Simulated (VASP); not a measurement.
Write the native input for VASP 6.6.1 that does the following.

```
Task                   : single point
Functional             : PBE
Potentials or basis    : VASP PAW PBE potentials, release 64 (Rh_pv)
Cutoff                 : 520 eV
k mesh                 : 4 × 4 × 1
Occupations            : gaussian, width 0.1 eV
Spin                   : no spin polarisation
Dipole correction      : yes
Further INCAR settings : LREAL = Auto; ALGO = Fast; EDIFF = 1e-06; NBANDS = 230
```

The structure of Rh lies in POSCAR:

```
Rh
1.0
    8.1246103688      0.0000000000      0.0000000000
   -4.0623051844      7.0361189752      0.0000000000
    0.0000000000      0.0000000000     18.6337165875
Rh
28
Direct
    0.0000000000      0.0000000000      0.0804992387
    0.1119178088      0.2226255711      0.1963846658
    0.2172977268      0.1012621202      0.3144842590
    0.0000000000      0.3333333333      0.0804992387
    0.1113899526      0.5552767141      0.1954971933
    0.2172977268      0.4493689399      0.3144842590
    0.0000000000      0.6666666667      0.0804992387
    0.1113899526      0.8894465719      0.1954971933
    0.2224620597      0.7778976965      0.3110046295
    0.3333333333      0.0000000000      0.0804992387
    0.4440410956      0.2226255711      0.1963846658
    0.5552080930      0.1114585736      0.3122379955
    0.3333333333      0.3333333333      0.0804992387
    0.4440410956      0.5547488579      0.1963846658
    0.5654045464      0.4493689399      0.3144842590
    0.3333333333      0.6666666667      0.0804992387
    0.4451012969      0.8892173151      0.1964392797
    0.5552080930      0.7770828527      0.3122379955
    0.6666666667      0.0000000000      0.0804992387
    0.7774493515      0.2215653698      0.1964392797
    0.8895838139      0.1114585736      0.3122379955
    0.6666666667      0.3333333333      0.0804992387
    0.7772200948      0.5552767141      0.1954971933
    0.8887689702      0.4442046070      0.3110046295
    0.6666666667      0.6666666667      0.0804992387
    0.7774493515      0.8892173151      0.1964392797
    0.8887689702      0.7778976965      0.3110046295
    0.3333333333      0.3333333333      0.4156359585
```

The input as run:

INCAR

```
ALGO = Fast
DIPOL = 0.5 0.5 0.204
EDIFF = 1E-6
ENCUT = 520
GGA = PE
IDIPOL = 3
ISIF = 2
ISMEAR = 0
KPAR = 4
LASPH = True
LCHARG = False
LDIPOL = True
LREAL = Auto
LWAVE = False
NBANDS = 230
NELM = 80
PREC = Accurate
SIGMA = 0.1
```

KPOINTS

```
k-points
0
Gamma
  4 4 1
```

Potentials or basis: VASP PAW PBE potentials, release 64 (Rh_pv).

Command:

```bash
$ cat potpaw_PBE.64/Rh_pv/POTCAR > POTCAR
$ mpirun -np 4 vasp_std > vasp.out
```

Results of the run:

```yaml
Largest_force: 0.491 eV/Å
Band_gap_on_the_k_mesh: zero (bands 210 and 211 overlap by 0.05 eV)
```

It took 48 min on 4 MPI ranks on Oxide Virtual Turin-like Processor (shared host), peak memory 1.4 GiB a rank.
